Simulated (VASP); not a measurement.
Here is a VASP 6.6.1 calculation.

The input INCAR:

```
SYSTEM = Al2SiF2
  ALGO = Normal
  EDIFF = 1E-6
  ENCUT = 600
  GGA = PE
  GGA_COMPAT = .False.
  ISIF = 2
  ISMEAR = 0
  LASPH = .True.
  LCHARG = .False.
  LREAL = .False.
  LWAVE = .False.
  NBANDS = 20
  NELM = 120
  PREC = Accurate
  SIGMA = 0.1
```

Contents of KPOINTS:

```
k-points
0
Gamma
  6 6 6
  0 0 0
```

The input POSCAR:

```
Al2SiF2
1.0
    1.5241652395      0.8799772113      9.0081406534
   -1.5241652395      0.8799772113      9.0081406534
    0.0000000000     -1.7599544227      9.0081406534
Al Si F
2 1 2
Direct
    0.4040549656      0.4040549656      0.4040549656
    0.5959450344      0.5959450344      0.5959450344
    0.0000000000      0.0000000000      0.0000000000
    0.7803620948      0.7803620948      0.7803620948
    0.2196379052      0.2196379052      0.2196379052
```

Potentials or basis: VASP PAW PBE potentials, release 64 (Al, Si, F).

Run with:

```console
$ cat potpaw_PBE.64/Al/POTCAR potpaw_PBE.64/Si/POTCAR potpaw_PBE.64/F/POTCAR > POTCAR
$ mpirun -np 1 vasp_std > vasp.out
```

(1) Predict the largest force.

(2) Predict the pressure.

(3) Predict the band gap on the k mesh.

Results:

(1) 0.227 eV/Å.

(2) -0.1 GPa.

(3) zero (bands 12 and 13 overlap by 1.66 eV).

Caveat: the k points lie up to 0.40 Å⁻¹ apart, too coarse for converged energies and pressures of a metal.

Time and hardware: the PBE single point behind this (5 atoms in its input) took 8.7 min of wall time on one MPI rank of Intel Xeon 8481C. The host was shared, so the time is rough.
